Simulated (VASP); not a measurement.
# TiSi (P1) in VASP: notebook, part 2 of 2

VASP 6.6.1.

## 3. Single point, PBEsol

The input, INCAR:

```
PREC = Accurate
ENCUT = 520
EDIFF = 1E-6
ISMEAR = 0
SIGMA = 0.1
LREAL = F
LASPH = T
NELM = 80
ALGO = Normal
ISIF = 2
LWAVE = F
LCHARG = F
GGA = PS
NBANDS = 15
```

The input, KPOINTS:

```
regular mesh
0
Gamma
  2 2 2
```

The input, POSCAR:

```
TiSi
1.0
    1.8095908619     -2.0951344723     -0.0054632412
    1.8308888469      2.1134006668     -0.0030200312
   -0.0088839883      0.0021943956      3.7788288131
Ti Si
1 1
Direct
    0.4914330599      0.5029933751     -0.0152611325
   -0.0332980432     -0.0074852665      0.4997889997
```

Potentials or basis: VASP PAW PBE potentials, release 64 (Ti_sv, Si).

On the command line:

```console
> cat potpaw_PBE.64/Ti_sv/POTCAR potpaw_PBE.64/Si/POTCAR > POTCAR
> mpirun -np 1 vasp_std > vasp.out
```

It took 4.5 s on 1 thread of Intel Xeon 8259CL, shared host; peak memory 0.14 GiB.

Results (log left out):

| Quantity | Value |
| --- | --- |
| Free energy | -16.7133 eV |
| Pressure | -4.8 GPa |
| Largest force | 0.789 eV/Å |
| Band gap on the k mesh | zero (bands 8 and 9 overlap by 1.35 eV) |

Forces on the atoms (eV/Å):
```
Ti  -0.593  0.051  0.519
Si   0.593 -0.051 -0.519
```

Stress tensor (GPa, compression positive):
```
 -8.43  -1.30   0.38
 -1.30 -16.61   0.02
  0.38   0.02  10.56
```

Levels at points of the mesh, in eV from the Fermi level:
| k point | band 5 | band 6 | band 7 | band 8 | band 9 | band 10 | band 11 | band 12 |
| --- | --- | --- | --- | --- | --- | --- | --- | --- |
| (0.00, 0.00, 0.00) | -11.05 | -1.86 | -0.86 | -0.54 | 2.13 | 2.86 | 3.50 | 5.88 |
| (0.50, 0.00, 0.00) | -6.86 | -5.68 | -2.19 | -0.22 | 2.10 | 2.80 | 4.86 | 5.56 |
| (0.00, 0.50, 0.00) | -6.99 | -5.70 | -2.25 | -0.24 | 2.21 | 2.87 | 4.78 | 5.45 |
| (0.50, 0.50, 0.00) | -5.12 | -3.00 | -1.08 | -0.59 | -0.24 | 0.20 | 3.51 | 4.07 |
| (0.00, 0.00, 0.50) | -9.66 | -5.81 | -0.23 | 1.10 | 1.13 | 2.21 | 3.56 | 7.64 |
| (0.50, 0.00, 0.50) | -7.16 | -4.12 | -1.86 | -1.05 | 1.96 | 2.26 | 2.32 | 3.89 |
| (0.00, 0.50, 0.50) | -7.29 | -4.12 | -1.96 | -1.07 | 1.93 | 2.37 | 2.42 | 3.87 |
| (0.50, 0.50, 0.50) | -4.16 | -3.24 | -2.85 | -2.23 | 2.61 | 3.24 | 3.39 | 4.76 |

Caveat: the k points lie up to 1.15 Å⁻¹ apart, too coarse for converged energies and pressures of a metal; the PAW data sets were made with another functional, which shifts forces and pressure a little.

## 4. Single point, PBEsol

The input, INCAR:

```
PREC     = Accurate       # precision mode
ENCUT    = 520            # plane-wave cutoff, eV
EDIFF    = 1E-6           # SCF threshold, eV
ISMEAR   = 0              # smearing method
SIGMA    = 0.1            # smearing width, eV
LREAL    = False          # projectors in reciprocal space
LASPH    = True           # aspherical terms in the spheres
NELM     = 60             # most SCF steps
ALGO     = Normal         # electronic algorithm
ISIF     = 2              # what is computed and relaxed
LWAVE    = False          # write WAVECAR
LCHARG   = True           # write CHGCAR
GGA      = PS             # functional
LELF     = True           # ELF
LVHAR    = True         
NBANDS   = 15             # bands
```

The input, KPOINTS:

```
regular mesh
0
Gamma
  4 4 4
```

POSCAR is that of step 3.

Potentials or basis: VASP PAW PBE potentials, release 64 (Ti_sv, Si).

On the command line:

```console
> cat potpaw_PBE.64/Ti_sv/POTCAR potpaw_PBE.64/Si/POTCAR > POTCAR
> mpirun -np 1 vasp_std > vasp.out
```

OUTCAR:

```text
PREC = Accurate
   ENCUT = 520
   EDIFF = 1E-6
   ISMEAR = 0
   LREAL = False
   LASPH = True
   NELM = 60
   ISIF = 2
   GGA = PS

 ion  position               nearest neighbor table
   1  0.491  0.503  0.985-   2 2.54   2 2.62   2 2.62   2 2.72   2 2.77   2 2.81   2 2.84   2 2.89

   2  0.967  0.993  0.500-   1 2.54   1 2.62   1 2.62   1 2.72   1 2.77   1 2.81   1 2.84   1 2.89

  LATTYP: Found a triclinic cell.
 ALAT       =     3.7788398933
 B/A-ratio  =     1.2419791627
 C/A-ratio  =     1.8350456349
 COS(alpha) =     0.0000454697
 COS(beta)  =     0.5409126712
 COS(gamma) =     0.8074962638

  Lattice vectors:

 A1 = (   0.0088839883,  -0.0021943956,  -3.7788288131)
 A2 = (   1.8184748502,  -2.0973288679,  -3.7842920543)
 A3 = (  -5.4411865824,   2.0746738822,  -3.7648822995)

Analysis of symmetry for initial positions (statically):
=====================================================================
 Subroutine PRICEL returns:
 Original cell was already a primitive cell.

 Routine SETGRP: Setting up the symmetry group for a
 triclinic supercell.

 Subroutine GETGRP returns: Found  1 space group operations
 (whereof  1 operations were pure point group operations)
[... 180 lines left out ...]
      7       8.5935      2.00000
      8       8.9189      2.00000
      9      11.7923      0.00000
     10      12.4190      0.00000
     11      13.0262      0.00000
     12      15.3604      0.00000
     13      16.1569      0.00000
     14      16.6421      0.00000
[... 401 lines left out ...]
      2     -22.8108      2.00000
      3     -22.6703      2.00000
      4     -22.6395      2.00000
      5       0.8660      2.00000
      6       6.6618      2.00000
      7       8.6814      2.00000
      8       9.5392      2.00000
      9      10.8052      0.00000
     10      10.8755      0.00000
     11      13.1369      0.00000
     12      14.1401      0.00000
     13      14.4084      0.00000
     14      17.9255      0.00000
     15      19.9740      0.00000

 [... further k-points ...]

------------------------ aborting loop because EDIFF is reached ----------------------------------------

  FORCE on cell =-STRESS in cart. coord.  units (eV):
  Direction    XX          YY          ZZ          XY          YZ          ZX
  --------------------------------------------------------------------------------------
  -------------------------------------------------------------------------------------
  Total       -0.3535377     -0.6411860     -0.5714956     -0.2302691      0.0635979      0.0170585
  in kB      -19.5678509    -35.4888064    -31.6315345    -12.7450952      3.5200609      0.9441629
  external PRESSURE =     -28.8960640 kB  Pullay stress =       0.0000000 kB

 VOLUME and BASIS-vectors are now :
 -----------------------------------------------------------------------------
  energy-cutoff  :      520.00
  volume of cell :       28.95
      direct lattice vectors                 reciprocal lattice vectors
     1.809590862 -2.095134472 -0.005463241     0.275890142 -0.239009013  0.000787409
     1.830888847  2.113400667 -0.003020031     0.273504973  0.236227957  0.000505828
    -0.008883988  0.002194396  3.778828813     0.000617453 -0.000156754  0.264633800

 POSITION                                       TOTAL-FORCE (eV/Angst)
 -----------------------------------------------------------------------------------
      1.80147      0.03557      3.71696        -0.368443      0.019600      0.366944
      3.56208      0.07331      1.88034         0.368443     -0.019600     -0.366944
 -----------------------------------------------------------------------------------
    total drift:                                0.000116     -0.000055     -0.000153

  FREE ENERGIE OF THE ION-ELECTRON SYSTEM (eV)
  ---------------------------------------------------
  free  energy   TOTEN  =       -15.2565227109 eV

  energy  without entropy=      -15.2444845509  energy(sigma->0) =      -15.25050363
```

It took 15 s on 1 thread of Intel Xeon 8259CL, shared host; peak memory 0.15 GiB.

What came out:

```yaml
Free_energy: -15.2565 eV
Pressure: -2.9 GPa
Largest_force: 0.520 eV/Å
Band_gap_on_the_k_mesh: zero (bands 8 and 9 overlap by 1.61 eV)
```

Forces in eV/Å, atoms in the order of the input:
```
Ti  -0.368  0.020  0.367
Si   0.368 -0.020 -0.367
```

Levels at points of the mesh, in eV from the Fermi level:
| k point | band 6 | band 7 | band 8 | band 9 | band 10 | band 11 |
| --- | --- | --- | --- | --- | --- | --- |
| (0.00, 0.00, 0.00) | -2.54 | -1.59 | -1.27 | 1.61 | 2.23 | 2.84 |
| (0.50, 0.00, 0.00) | -6.37 | -2.87 | -0.90 | 1.46 | 2.23 | 4.25 |
| (0.00, 0.50, 0.00) | -6.39 | -2.92 | -0.94 | 1.57 | 2.29 | 4.19 |
| (0.50, 0.50, 0.00) | -3.74 | -1.74 | -1.22 | -0.93 | -0.38 | 2.78 |
| (0.00, 0.00, 0.50) | -6.57 | -0.96 | 0.53 | 0.56 | 1.56 | 2.92 |
| (0.50, 0.00, 0.50) | -4.81 | -2.62 | -1.79 | 1.36 | 1.66 | 1.73 |
| (0.00, 0.50, 0.50) | -4.81 | -2.71 | -1.83 | 1.35 | 1.74 | 1.82 |
| (0.50, 0.50, 0.50) | -3.97 | -3.51 | -2.98 | 2.08 | 2.60 | 2.60 |

Caveat: the k points lie up to 0.57 Å⁻¹ apart, too coarse for converged energies and pressures of a metal; the PAW data sets were made with another functional, which shifts forces and pressure a little.

## 5. Single point, PBEsol

The input, INCAR:

```
ALGO     = Normal         # electronic algorithm
EDIFF    = 1E-7           # SCF threshold, eV
ENCUT    = 520            # plane-wave cutoff, eV
GGA      = PS             # functional
ISIF     = 2              # what is computed and relaxed
ISMEAR   = 0              # smearing method
LASPH    = T              # aspherical terms in the spheres
LCHARG   = F              # write CHGCAR
LREAL    = F              # projectors in reciprocal space
LWAVE    = F              # write WAVECAR
NBANDS   = 15             # bands
NELM     = 80             # most SCF steps
PREC     = Accurate       # precision mode
SIGMA    = 0.1            # smearing width, eV
```

The input, KPOINTS:

```
k-points
0
Gamma
  6 6 4
```

POSCAR is that of step 4.

On the command line:

```console
> cat potpaw_PBE.64/Ti_sv/POTCAR potpaw_PBE.64/Si/POTCAR > POTCAR
> mpirun -np 1 vasp_std > vasp.out
```

Wall time 36 s (1 thread of Intel Xeon 8259CL, shared host); peak memory 0.16 GiB.

Results (log left out):

```
Free energy            : -15.2915 eV
Pressure               : -2.5 GPa
Largest force          : 0.592 eV/Å
Band gap on the k mesh : zero (bands 8 and 9 overlap by 1.45 eV)
```

Forces on the atoms (eV/Å):
```
Ti  -0.385  0.030  0.448
Si   0.385 -0.030 -0.448
```

Stress tensor (GPa, compression positive):
```
-2.78 -0.68  0.17
-0.68 -3.14  0.13
 0.17  0.13 -1.73
```

Levels at points of the mesh, in eV from the Fermi level:
```
           k point  band 4  band 5  band 6  band 7  band 8  band 9  band 10  band 11  band 12  band 13
(0.00, 0.00, 0.00)  -32.33  -11.71   -2.40   -1.51   -1.09    1.76     2.42     3.03     5.22     6.02
(0.50, 0.00, 0.00)  -32.36   -7.53   -6.32   -2.75   -0.74    1.63     2.40     4.43     4.90     5.38
(0.00, 0.50, 0.00)  -32.33   -7.67   -6.34   -2.81   -0.77    1.74     2.47     4.36     4.79     5.38
(0.50, 0.50, 0.00)  -32.72   -5.77   -3.69   -1.68   -1.14   -0.78    -0.25     2.90     3.40     4.33
(0.00, 0.00, 0.50)  -32.33  -10.32   -6.46   -0.78    0.67    0.70     1.73     3.11     6.95     8.13
(0.50, 0.00, 0.50)  -32.36   -7.83   -4.77   -2.51   -1.64    1.51     1.83     1.89     3.46     6.04
(0.00, 0.50, 0.50)  -32.33   -7.95   -4.77   -2.61   -1.66    1.50     1.92     1.99     3.44     5.88
(0.50, 0.50, 0.50)  -32.75   -4.82   -3.85   -3.43   -2.92    2.23     2.65     2.72     4.27     4.33
```

Caveat: the k points lie up to 0.42 Å⁻¹ apart, too coarse for converged energies and pressures of a metal; the PAW data sets were made with another functional, which shifts forces and pressure a little.

## 6. Summary

| k mesh | gap on the mesh (eV) | pressure (GPa) | largest force (eV/Å) |
| --- | --- | --- | --- |
| 1 × 1 × 1 | - | -13.1 | 0.77 |
| 2 × 2 × 2 | none | -4.8 | 0.79 |
| 4 × 4 × 4 | none | -2.9 | 0.52 |
| 6 × 6 × 4 | none | -2.5 | 0.59 |

Alike in all rows: task single point; level PBEsol; potentials or basis VASP PAW PBE potentials, release 64 (Ti_sv, Si); no spin polarisation; cell as given; cutoff (eV) 520; smearing gaussian 0.1 eV.

Caveats: all runs use coarse meshes; the PAW data sets were made with another functional, which shifts forces and pressure a little.

Total energies depend on the potentials used, so only differences within one code and one set of settings carry meaning.
